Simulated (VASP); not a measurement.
# Si3N in VASP: single point with PBE+D3(BJ)

Aim: the single point of Si3N with PBE+D3(BJ).

Everything below comes from runs of VASP 6.6.1. Logs are shortened: lines on timing, memory, paths and dates and some standing lists are left out, and cuts for length are marked.

**1. The cell of the first run**

The cell holds a slab with vacuum, 8 atoms: a = 3.833 Å, b = 5.421 Å, c = 22.488 Å, α = 90.00°, β = 90.00°, γ = 90.00°.

**2. Single point, PBE+D3(BJ)**

Input file INCAR:

```
  PREC = Accurate
  ENCUT = 1000
  EDIFF = 1E-6
  ISMEAR = 0
  SIGMA = 0.05
  LREAL = F
  LASPH = T
  NELM = 120
  ALGO = Normal
  ISIF = 2
  LWAVE = F
  LCHARG = F
  LDIPOL = T
  IDIPOL = 3
  DIPOL = 0.5 0.5 0.328
  GGA = PE
  IVDW = 12
  NBANDS = 27
  GGA_COMPAT = F
  NELMDL = -8
```

Input file KPOINTS:

```
Automatic mesh
0
Gamma
  7 5 1
```

Input file POSCAR:

```
Si3N
1.0
    3.8333442755      0.0000000000      0.0000000000
    0.0000000000      5.4211674636      0.0000000000
    0.0000000000      0.0000000000     22.4877586337
Si N
6 2
Direct
    0.5000000000      0.0000000000      0.1778745523
    0.0000000000      0.2500000000      0.1778745523
    0.0000000000      0.5038839981      0.2608672216
    0.5000000000      0.7461160019      0.2608672216
    0.5000000000      0.0086033066      0.3418641564
    0.0000000000      0.2413966934      0.3418641564
    0.6666666667      0.6752699732      0.5063981173
    0.6666666667      0.6752699732      0.5553136192
```

Potentials or basis: VASP PAW PBE potentials, release 64 (Si, N_h).

Launch:

```sh
$ cat potpaw_PBE.64/Si/POTCAR potpaw_PBE.64/N_h/POTCAR > POTCAR
$ mpirun -np 1 vasp_std > vasp.out
```

OUTCAR:

```text
PREC = Accurate
   ENCUT = 1000
   EDIFF = 1E-6
   ISMEAR = 0
   LREAL = F
   LASPH = T
   NELM = 120
   ISIF = 2
   GGA = PE
   IVDW = 12
   NELMDL = -8
 IVDW          = 12

 ion  position               nearest neighbor table
   1  0.500  0.000  0.178-   4 2.32   2 2.35   2 2.35
   2  0.000  0.250  0.178-   3 2.32   1 2.35   1 2.35
   3  0.000  0.504  0.261-   6 2.31   2 2.32   4 2.32   4 2.32
   4  0.500  0.746  0.261-   5 2.31   1 2.32   3 2.32   3 2.32
   5  0.500  0.009  0.342-   6 2.29   6 2.29   4 2.31
   6  0.000  0.241  0.342-   5 2.29   5 2.29   3 2.31
   7  0.667  0.675  0.506-   8 1.10
   8  0.667  0.675  0.555-   7 1.10

  LATTYP: Found a simple orthorhombic cell.
 ALAT       =     3.8333442755
 B/A-ratio  =     1.4142135624
 C/A-ratio  =     5.8663550721

  Lattice vectors:

 A1 = (   3.8333442755,   0.0000000000,   0.0000000000)
 A2 = (   0.0000000000,   5.4211674636,   0.0000000000)
 A3 = (   0.0000000000,   0.0000000000,  22.4877586337)

Analysis of symmetry for initial positions (statically):
=====================================================================
 Subroutine PRICEL returns:
 Original cell was already a primitive cell.

 Routine SETGRP: Setting up the symmetry group for a
 simple orthorhombic supercell.

 Subroutine GETGRP returns: Found  1 space group operations
 (whereof  1 operations were pure point group operations)
 out of a pool of  8 trial point group operations.

The static configuration has the point symmetry C_1 .

Analysis of symmetry for dynamics (positions and initial velocities):
=====================================================================
 Subroutine PRICEL returns:
 Original cell was already a primitive cell.

 Routine SETGRP: Setting up the symmetry group for a
 simple orthorhombic supercell.

 Subroutine GETGRP returns: Found  1 space group operations
 (whereof  1 operations were pure point group operations)
 out of a pool of  8 trial point group operations.

The dynamic configuration has the point symmetry C_1 .

 Subroutine INISYM returns: Found  1 space group operations
 (whereof  1 operations are pure point group operations),
 and found     1 'primitive' translations

----------------------------------------------------------------------------------------

                                     Primitive cell

  volume of cell :     467.3226

  direct lattice vectors                    reciprocal lattice vectors
     3.833344276  0.000000000  0.000000000     0.260868821  0.000000000  0.000000000
     0.000000000  5.421167464  0.000000000     0.000000000  0.184462112  0.000000000
     0.000000000  0.000000000 22.487758634     0.000000000  0.000000000  0.044468638

  length of vectors
     3.833344276  5.421167464 22.487758634     0.260868821  0.184462112  0.044468638

  position of ions in fractional coordinates (direct lattice)
     0.500000000  0.000000000  0.177874552
     0.000000000  0.250000000  0.177874552
     0.000000000  0.503883998  0.260867222
     0.500000000  0.746116002  0.260867222
     0.500000000  0.008603307  0.341864156
     0.000000000  0.241396693  0.341864156
     0.666666667  0.675269973  0.506398117
     0.666666667  0.675269973  0.555313619

  ion indices of the primitive-cell ions
   primitive index   ion index
                 1           1
                 2           2
                 3           3
                 4           4
                 5           5
                 6           6
                 7           7
                 8           8

----------------------------------------------------------------------------------------

 KPOINTS: Automatic mesh

Automatic generation of k-mesh.
 Grid dimensions read from file:
 generate k-points for:    7    5    1

 Generating k-lattice:

  Cartesian coordinates                     Fractional coordinates (reciprocal lattice)
     0.037266974  0.000000000  0.000000000     0.142857143  0.000000000  0.000000000
     0.000000000  0.036892422  0.000000000     0.000000000  0.200000000  0.000000000
     0.000000000  0.000000000  0.044468638     0.000000000  0.000000000  1.000000000

  Length of vectors
     0.037266974  0.036892422  0.044468638

  Shift w.r.t. Gamma in fractional coordinates (k-lattice)
     0.000000000  0.000000000  0.000000000

 Subroutine IBZKPT returns following result:
 ===========================================

 Found     18 irreducible k-points:

 Following reciprocal coordinates:
            Coordinates               Weight
  0.000000  0.000000  0.000000      1.000000
  0.142857  0.000000  0.000000      2.000000
  0.285714  0.000000  0.000000      2.000000
  0.428571  0.000000  0.000000      2.000000
  0.000000  0.200000  0.000000      2.000000
  0.142857  0.200000  0.000000      2.000000
[... 10 lines left out ...]
  0.428571  0.400000  0.000000      2.000000
  0.428571 -0.400000  0.000000      2.000000
   k-points           NKPTS =     18   k-points in BZ     NKDIM =     18   number of bands    NBANDS=     27
   number of dos      NEDOS =    301   number of ions     NIONS =      8
   total plane-waves  NPLWV = 537600
   dimension x,y,z NGX =    40 NGY =   56 NGZ =  240
   dimension x,y,z NGXF=    80 NGYF=  112 NGZF=  480
   ions per type =               6   2
   NGX,Y,Z   is equivalent  to a cutoff of  17.35, 17.17, 17.74 a.u.
   NGXF,Y,Z  is equivalent  to a cutoff of  34.69, 34.35, 35.49 a.u.
 SYSTEM =  unknown system
   PREC   = accura    normal or accurate (medium, high low for compatibility)
   ISTART =      0    job   : 0-new  1-cont  2-samecut
   ICHARG =      2    charge: 1-file 2-atom 10-const
   ISPIN  =      1    spin polarized calculation?
   LNONCOLLINEAR =      F non collinear calculations
   LSORBIT =      F    spin-orbit coupling
   LASPH  =      T    aspherical Exc in radial PAW
   ENCUT  = 1000.0 eV  73.50 Ry    8.57 a.u.   9.88 13.98 57.98*2*pi/ulx,y,z
   NELM   =    120;   NELMIN=  2; NELMDL= -8     # of ELM steps
   EDIFF  = 0.1E-05   stopping-criterion for ELM
   LREAL  =      F    real-space projection
   EDIFFG = 0.1E-04   stopping-criterion for IOM
   NSW    =      0    number of steps for IOM
   IBRION =     -1    ionic relax: 0-MD 1-quasi-New 2-CG
   NFREE  =      0    steps in history (QN), initial steepest desc. (CG)
   ISIF   =      2    stress and relaxation
   ISYM   =      2    0-nonsym 1-usesym 2-fastsym
   POTIM  = 0.5000    time-step for ionic-motion
   TEBEG  =    0.0;   TEEND  =   0.0 temperature during run
   PSTRESS=    0.0 pullay stress
   NELECT =      34.0000    total number of electrons
   NUPDOWN=      -1.0000    fix difference up-down
   EMIN   =  10.00;   EMAX   =-10.00  energy-range for DOS
   EFERMI =   0.00;   METHOD = LEGACY
   ISMEAR =     0;   SIGMA  =   0.05  broadening in eV -4-tet -1-fermi 0-gaus
   EFERMI_NEDOS =   21; number of points for ismear=-14 and -15
   IALGO  =     38    algorithm
   IMIX   =      4    mixing-type and parameters
     AMIX     =   0.40;   BMIX     =  1.00
     AMIX_MAG =   1.60;   BMIX_MAG =  1.00
  volume/ion in A,a.u.               =      58.42       394.21
  Fermi-wavevector in a.u.,A,eV,Ry     =   0.683432  1.291500  6.355006  0.467080
  Thomas-Fermi vector in A             =   1.762794
   LORBIT       =      0    0 simple, 1 ext, 2 COOP (PROOUT), +10 PAW based schemes
   GGA     = PE    functional components
   LHFCALC =     F    Hartree Fock is set to
   AEXX    =    0.0000 exact exchange contribution
   IVDW    =    12    specifies the selected vdW correction
   LEPSILON=     F    determine dielectric tensor
   LRPA    =     F    only Hartree local field effects (RPA)
 non-spin polarized calculation
 Gauss-broadening in eV      SIGMA  =   0.05
  energy-cutoff  :     1000.00
  volume of cell :      467.32
 maximum number of plane-waves:     33592
 NGX is ok and might be reduce to    40

 number of electron      34.0000000 magnetization

 dipolmoment           0.000000      0.000000     -0.001350 electrons x Angstroem

 Free energy of the ion-electron system (eV)
  ---------------------------------------------------
  ext. energy  EPLUGINS =         0.00000000
  ---------------------------------------------------
  free energy    TOTEN  =       -45.21328537 eV

  energy without entropy =      -45.20656311  energy(sigma->0) =      -45.20992424

 E-fermi :  -1.7108     XC(G=0):  -3.8769

 val. band max:       -1.7279974876   @ k =   0.2857   0.2000   0.0000
 cond. band min:      -1.6990981440   @ k =   0.2857  -0.4000   0.0000
 fundamental gap:      0.0288993437
 Fermi energy:        -1.7108134241

 k-point     1 :       0.0000    0.0000    0.0000
  band No.  band energies     occupation
      1     -25.3398      2.00000
      2     -13.1238      2.00000
      3     -11.2721      2.00000
      4     -10.6430      2.00000
      5      -9.8204      2.00000
      6      -8.7854      2.00000
[... 19 lines left out ...]
     26       1.5990      0.00000
     27       2.4787      0.00000

 k-point     2 :       0.1429    0.0000    0.0000
  band No.  band energies     occupation
      1     -25.3365      2.00000
      2     -12.9435      2.00000
      3     -11.0861      2.00000
      4     -10.6288      2.00000
      5      -9.6276      2.00000
      6      -8.8934      2.00000
[... 19 lines left out ...]
     26       2.2510      0.00000
     27       2.6482      0.00000

 k-point     3 :       0.2857    0.0000    0.0000
  band No.  band energies     occupation
      1     -25.3290      2.00000
      2     -12.4112      2.00000
      3     -10.6060      2.00000
      4     -10.5245      2.00000
      5      -9.4455      2.00000
      6      -9.0520      2.00000
[... 19 lines left out ...]
     26       2.5224      0.00000
     27       3.2811      0.00000

 k-point     4 :       0.4286    0.0000    0.0000
  band No.  band energies     occupation
      1     -25.3229      2.00000
      2     -11.5603      2.00000
      3     -10.5745      2.00000
      4     -10.4826      2.00000
      5      -9.6330      2.00000
      6      -8.8738      2.00000
[... 19 lines left out ...]
     26       2.8306      0.00000
     27       3.4001      0.00000

 k-point     5 :       0.0000    0.2000    0.0000
  band No.  band energies     occupation
      1     -25.3397      2.00000
      2     -12.9579      2.00000
      3     -11.2199      2.00000
      4     -10.6481      2.00000
      5     -10.6342      2.00000
      6      -8.7291      2.00000
[... 19 lines left out ...]
     26       1.9684      0.00000
     27       2.6541      0.00000

 k-point     6 :       0.1429    0.2000    0.0000
  band No.  band energies     occupation
      1     -25.3364      2.00000
      2     -12.7795      2.00000
      3     -11.0347      2.00000
      4     -10.6282      2.00000
      5     -10.4923      2.00000
      6      -8.7198      2.00000
[... 264 lines left out ...]
      1     -25.3288      2.00000
      2     -11.8000      2.00000
      3     -11.0821      2.00000
      4     -10.5971      2.00000
      5     -10.3653      2.00000
      6      -8.7591      2.00000
[... 19 lines left out ...]
     26       2.9070      0.00000
     27       3.6040      0.00000

 k-point    16 :       0.2857   -0.4000    0.0000
  band No.  band energies     occupation
      1     -25.3288      2.00000
      2     -11.8000      2.00000
      3     -11.0820      2.00000
      4     -10.5970      2.00000
      5     -10.3655      2.00000
      6      -8.7590      2.00000
[... 19 lines left out ...]
     26       2.9038      0.00000
     27       3.5669      0.00000

 k-point    17 :       0.4286    0.4000    0.0000
  band No.  band energies     occupation
      1     -25.3228      2.00000
      2     -11.0893      2.00000
      3     -10.6860      2.00000
      4     -10.5712      2.00000
      5      -9.4962      2.00000
      6      -8.8711      2.00000
[... 19 lines left out ...]
     26       2.7319      0.00000
     27       3.2186      0.00000

 k-point    18 :       0.4286   -0.4000    0.0000
  band No.  band energies     occupation
      1     -25.3228      2.00000
      2     -11.0893      2.00000
      3     -10.6861      2.00000
      4     -10.5712      2.00000
      5      -9.4963      2.00000
      6      -8.8710      2.00000
[... 19 lines left out ...]
     26       2.7296      0.00000
     27       3.2088      0.00000

------------------------ aborting loop because EDIFF is reached ----------------------------------------

 vacuum level on the upper side and lower side of the slab       (xc-potential included)        -0.113        -0.095

 Edisp (eV)   -1.60188

 E8    (eV) :    -0.6812

  FORCE on cell =-STRESS in cart. coord.  units (eV):
  Direction    XX          YY          ZZ          XY          YZ          ZX
  --------------------------------------------------------------------------------------
  -------------------------------------------------------------------------------------
  Total       0.16961     0.20805     0.70646    -0.01354    -0.00069     0.00488
  in kB       0.58148     0.71329     2.42203    -0.04641    -0.00237     0.01674
  external pressure =        1.24 kB  Pullay stress =        0.00 kB

 VOLUME and BASIS-vectors are now :
 -----------------------------------------------------------------------------
  energy-cutoff  :     1000.00
  volume of cell :      467.32
      direct lattice vectors                 reciprocal lattice vectors
     3.833344276  0.000000000  0.000000000     0.260868821  0.000000000  0.000000000
     0.000000000  5.421167464  0.000000000     0.000000000  0.184462112  0.000000000
     0.000000000  0.000000000 22.487758634     0.000000000  0.000000000  0.044468638

 POSITION                                       TOTAL-FORCE (eV/Angst)
 -----------------------------------------------------------------------------------
      1.91667      0.00000      4.00000         0.000825      0.554295     -0.055432
      0.00000      1.35529      4.00000        -0.000986     -0.554515     -0.054935
      0.00000      2.73164      5.86632        -0.000337     -0.081777      0.002270
      1.91667      4.04482      5.86632         0.000106      0.079251      0.003879
      1.91667      0.04664      7.68776        -0.002814      0.009703      0.058916
      0.00000      1.30865      7.68776         0.001906     -0.004824      0.074481
      2.55556      3.66075     11.38776         0.002294     -0.004036     -0.432143
      2.55556      3.66075     12.48776        -0.000994      0.001903      0.402963
 -----------------------------------------------------------------------------------
    total drift:                               -0.000105      0.000088      0.000174

  FREE ENERGIE OF THE ION-ELECTRON SYSTEM (eV)
  ---------------------------------------------------
  free  energy   TOTEN  =       -46.8151694662 eV

  energy  without entropy=      -46.8084472046  energy(sigma->0) =      -46.81180834

 vacuum level on the upper side and lower side of the slab         3.107         3.119
```

It took 16 min on 1 thread of Intel Xeon 6975P-C (Granite Rapids), shared host; peak memory 1.2 GiB.

What came out:

| Item | Value |
| --- | --- |
| Free energy | -46.8152 eV |
| Largest force | 0.557 eV/Å |
| Band gap on the k mesh | zero (bands 17 and 18 overlap by 0.28 eV) |
| Dispersion energy per atom | -0.200 eV |

Forces in eV/Å, atoms in the order of the input:
```
Si   0.001  0.554 -0.055
Si  -0.001 -0.555 -0.055
Si   0.000 -0.082  0.002
Si   0.000  0.079  0.004
Si  -0.003  0.010  0.059
Si   0.002 -0.005  0.074
N    0.002 -0.004 -0.432
N   -0.001  0.002  0.403
```

Levels at points of the mesh, in eV from the Fermi level:
| k point | band 15 | band 16 | band 17 | band 18 | band 19 | band 20 |
| --- | --- | --- | --- | --- | --- | --- |
| (0.00, 0.00, 0.00) | -0.71 | -0.41 | -0.30 | 0.27 | 1.19 | 2.07 |

The gap in the log of VASP goes by the Fermi energy; the results here count the filled bands.